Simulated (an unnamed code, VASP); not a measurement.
Two plane-wave programs on GdO

Contents of INCAR:

```
SYSTEM = GdO
PREC = Accurate ; ENCUT = 520
EDIFF = 1E-6 ; ISMEAR = 0
SIGMA = 0.05 ; LREAL = .False.
LASPH = .True. ; NELM = 150
ALGO = Normal ; ISIF = 2
LWAVE = .False. ; LCHARG = .False.
ISPIN = 2 ; MAGMOM = 7 -7 0 0
LORBIT = 11 ; LMAXMIX = 6
LDAU = .True. ; LDAUTYPE = 2
LDAUL = 3 -1 ; LDAUU = 6 0
LDAUJ = 0 0 ; LDAUPRINT = 1
GGA = PE ; NBANDS = 36
```

The input KPOINTS:

```
regular mesh
0
Gamma
  10 10 5
  0 0 0
```

POSCAR

```
GdO
1.0
    3.0325203067      0.0000000000      0.0000000000
    0.0000000000      3.0325203067      3.0325203067
    0.0000000000      0.0000000000      6.0650406134
Gd O
2 2
Direct
    0.0000000000      0.0000000000      0.0000000000
    0.0000000000      0.0000000000      0.5000000000
    0.5000000000      0.5000000000      0.0000000000
    0.5000000000      0.5000000000      0.5000000000
```

Input for the unnamed code:

```yaml
crystal:
  lattice:
    - [3.0325203067, 0.0, 0.0]
    - [0.0, 3.0325203067, 3.0325203067]
    - [0.0, 0.0, 6.0650406134]
  atoms:
    - { symbol: Gd, position: [0.0, 0.0, 0.0], spin: 7.0 }
    - { symbol: O, position: [0.5, 0.5, 0.0] }
    - { symbol: Gd, position: [0.0, 0.0, 0.5], spin: -7.0 }
    - { symbol: O, position: [0.5, 0.5, 0.5] }
basis:
  ecutwfc: 420
  ecutrho_ratio: 4
kpoints:
  mp_grid: { grid: [10, 10, 5] }
hamiltonian:
  xc: pbe
  hubbard: { sites: [{ species: Gd, l: f, u_eff: 6.0 }] }
scf:
  occupations: { method: gaussian, width: 0.05 }
  lower_state_search: "off"
output:
  forces: true
  stress: true
  eigenvalues: true
  populations: true
  hubbard: { sites: [{ species: Gd, l: f }] }
magnetization:
  spin_polarized: true
checkpoint:
  read: start.run
  write: ck
  compress: false
  write_wavefunctions: false
  write_every: 100000
```

Alike in both runs: task single point; functional PBE; k mesh 10 × 10 × 5; occupations gaussian, width 0.05 eV; collinear spin; Hubbard terms Gd f U = 6.0 eV.

|  | VASP | unnamed code |
| --- | --- | --- |
| version | VASP 6.6.1 | unnamed code |
| potentials or method | VASP PAW PBE potentials, release 64 (Gd, O) | scalar-relativistic, plane waves, PAW |
| plane-wave cutoff (eV) | 520 | 420 |
| valence electrons in the cell | 48 | 48 |

```csv
,VASP,unnamed code,unnamed code less VASP
gap on the k mesh at the Fermi level (eV),none,none,-
pressure (GPa),-0.6,-0.6,+0.07
net moment per atom (μB),0.00,0.00,0.000
size of the moment on the site where the two differ most (μB),6.99,7.07,+0.088
```

Site moments also hang on the region over which each program counts them. The programs project onto different local orbitals, so the same U acts differently, and such runs can settle in different states. A gap of «none» marks a metal or a gap that the smearing closes. The unnamed code's warnings: filled band counts differ across k points, saved state not lowest.

Spin-orbit coupling is off throughout.

Time and hardware:

- unnamed code: 13 s of wall time on 2 threads of an Arm Neoverse V2, started by `dft run input.yaml --threads 2 --pin off --max-ram 2662MiB --backend cpu --events-out ev --progress --plain --runs-dir out`.

Each time is that of a single run on a host shared with other jobs, which can slow it. A run may also have computed things that aren't shown. The unnamed code was a development build.
